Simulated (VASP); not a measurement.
LaAgS2: single point with PBEsol

LaAgS2:

```xyz
8
Lattice="-2.8885 2.6419 6.2352 2.6397 -2.8863 6.2387 3.0299 3.0277 -6.3575" Properties=species:S:1:pos:R:3 pbc="T T T"
Ag   -0.6212    2.5793    3.8184
Ag   -0.1823   -0.6422    0.7615
S     0.2955    2.9657   -0.6370
S    -0.0427    0.0292    8.7796
S     3.0374    0.1561   -0.0877
S     0.0356    0.1291    3.0902
La    2.8474    0.2250    2.7776
La    0.1029   -0.0599    5.9556
```

- Program: VASP 6.6.1
- Task: single point
- Functional: PBEsol
- Potentials or basis: VASP PAW PBE potentials, release 64 (Ag, S, La)
- Cutoff: 520 eV
- k mesh: 4 × 4 × 4
- Occupations: fermi-dirac, width 0.05 eV
- Spin: no spin polarisation
- Dipole correction: no
- Further INCAR settings: ALGO = Normal; EDIFF = 1e-06; NBANDS = 44

- Pressure: -0.1 GPa
- Largest force: 0.006 eV/Å
- Band gap on the k mesh: 1.72 eV (least direct gap 2.11 eV)

Forces in eV/Å, atoms in the order of the input:
```
Ag  -0.006 -0.001  0.002
Ag  -0.001 -0.005  0.001
S   -0.002  0.004 -0.002
S    0.004 -0.002 -0.001
S   -0.001  0.001 -0.002
S    0.001 -0.001 -0.002
La   0.003  0.002  0.002
La   0.001  0.003  0.002
```

Levels at points of the mesh, in eV from the valence-band top:
```tsv
k point	band 31	band 32	band 33	band 34	band 35	band 36	band 37	band 38
(0.00, 0.00, 0.00)	-0.94	-0.91	-0.54	-0.39	1.72	1.84	2.51	2.58
(0.50, 0.00, 0.00)	-1.37	-0.96	-0.77	-0.60	2.25	2.79	2.86	2.91
(0.00, 0.50, 0.00)	-1.37	-0.96	-0.77	-0.60	2.25	2.79	2.87	2.91
(0.50, 0.50, 0.00)	-1.64	-1.34	-0.06	0.00	2.55	2.91	3.02	3.10
(0.00, 0.00, 0.50)	-1.47	-1.47	-0.05	-0.05	2.89	2.89	2.92	2.92
(0.50, 0.00, 0.50)	-1.34	-1.08	-0.73	-0.28	2.43	2.77	2.97	3.06
(0.00, 0.50, 0.50)	-1.34	-1.08	-0.73	-0.28	2.43	2.77	2.97	3.06
(0.50, 0.50, 0.50)	-0.87	-0.86	-0.62	-0.62	1.79	1.79	2.30	2.30
```

Run time: 8 min on 1 thread of Intel(R) Xeon(R) Platinum 8559C (Emerald Rapids), with other jobs on the host, peak memory 0.63 GiB.

Caveat: the PAW data sets were made with another functional, which shifts forces and pressure a little; spin-orbit coupling is left out, which moves the levels of the heavy elements. A k mesh can miss the band edges.
